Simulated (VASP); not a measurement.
Set up this calculation in VASP 6.6.1, as the native input.

```
Task                   : single point
Functional             : PBE
Dispersion             : D3(BJ)
Potentials or basis    : VASP PAW PBE potentials, release 64 (Hg)
Cutoff                 : 500 eV
k mesh                 : 6 × 6 × 6
Occupations            : gaussian, width 0.1 eV
Spin                   : no spin polarisation
Dipole correction      : no
Further INCAR settings : ALGO = Normal; EDIFF = 1e-06; NBANDS = 25
```

The structure of Hg lies in POSCAR:

```
Hg
1.0
    4.5400020208      0.0000000000      0.0000000000
   -2.2700010104      3.9317570832      0.0000000000
    0.0000000000      0.0000000000      3.8700000000
Hg
3
Direct
    0.3333333333      0.6666666667      0.5000000000
    0.0000000000      0.0000000000      0.0000000000
    0.6666666667      0.3333333333      0.5000000000
```

The input as run:

INCAR

```
  PREC = Accurate
  ENCUT = 500
  EDIFF = 1E-6
  ISMEAR = 0
  SIGMA = 0.1
  LREAL = False
  LASPH = True
  NELM = 120
  ALGO = Normal
  ISIF = 2
  LWAVE = False
  LCHARG = False
  GGA = PE
  IVDW = 12
  NBANDS = 25
  GGA_COMPAT = False
```

KPOINTS

```
Automatic mesh
0
Gamma
  6 6 6
```

Potentials or basis: VASP PAW PBE potentials, release 64 (Hg).

Run with:

```bash
$ cat potpaw_PBE.64/Hg/POTCAR > POTCAR
$ mpirun -np 1 vasp_std > vasp.out
```

Results of the run:

```
Pressure                   : 10.6 GPa
Band gap on the k mesh     : zero (bands 18 and 19 overlap by 6.12 eV)
Dispersion energy per atom : -0.457 eV
```

Caveat: three body term missing; the stress differs along the axes, from 2 to 15 GPa; spin-orbit coupling is left out, which moves the levels of the heavy elements.

Wall time 30 s on 1 thread of Intel(R) Xeon(R) Platinum 8259CL CPU @ 2.50GHz (Skylake/Cascade Lake) (shared host), peak memory 0.2 GiB.
